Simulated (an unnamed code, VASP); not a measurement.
# Mg3BeS in VASP and in the unnamed code

```xyz
5
Lattice="3.9221 0.0000 0.0000 0.0000 3.9221 0.0000 0.0000 0.0000 5.0471" Properties=species:S:1:pos:R:3 pbc="T T T"
Mg    0.0000    1.9611    2.5978
Mg    1.9611    1.9611    0.5847
Mg    1.9611    0.0000    2.5978
Be    1.9611    1.9611    3.5556
S     0.0000    0.0000    5.0073
```

Change from the starting cell: species swapped into the CeBPt3 type (P4mm, No. 99).

Alike in both runs: task relaxation of cell and atoms; functional PBE; k mesh 4 × 4 × 4; occupations gaussian, width 0.1 eV; no spin polarisation.

|  | VASP | unnamed code |
| --- | --- | --- |
| version | VASP 6.6.1 | unnamed code |
| potentials or method | VASP PAW PBE potentials, release 64 (Mg, Be, S), cutoff 600 eV | scalar-relativistic, plane waves, PAW |
| valence electrons in the cell | 14 | 38 |

The unnamed code gave:

| Item | Value |
| --- | --- |
| gap on the k mesh at the Fermi level, each at its own relaxed structure (eV) | none |
| relaxed volume (Å³/atom) | 23.12 |
| relaxed cell length with the largest relative difference (Å) | 4.831 |

Task: Estimate VASP's values.

Result: gap on the k mesh at the Fermi level, each at its own relaxed structure (eV): none; relaxed volume (Å³/atom): 22.90; relaxed cell length with the largest relative difference (Å): 4.808.

A gap of «none» marks a metal or a gap that the smearing closes. VASP's potentials hold 14 valence electrons a cell and the unnamed code's 38, so a difference there can come from the potentials and not from the codes.

The k mesh is coarse, so the values compare programs but aren't converged. Noted on VASP's run: the volume moved by over 15 %.

Run times:

- unnamed code: 98 s of wall time on 1 thread of an Intel Xeon at 2.5 GHz (Skylake/Cascade Lake), started by `dft run input.yaml --threads 1 --pin off --max-ram 2560MiB --backend cpu --events-out ev --progress --plain --runs-dir out`.

Each time is that of a single run on a host shared with other jobs, which can slow it. The unnamed code's time covers its whole relaxation, of 15 steps. The unnamed code was a development build. These times show the scale of the cost.
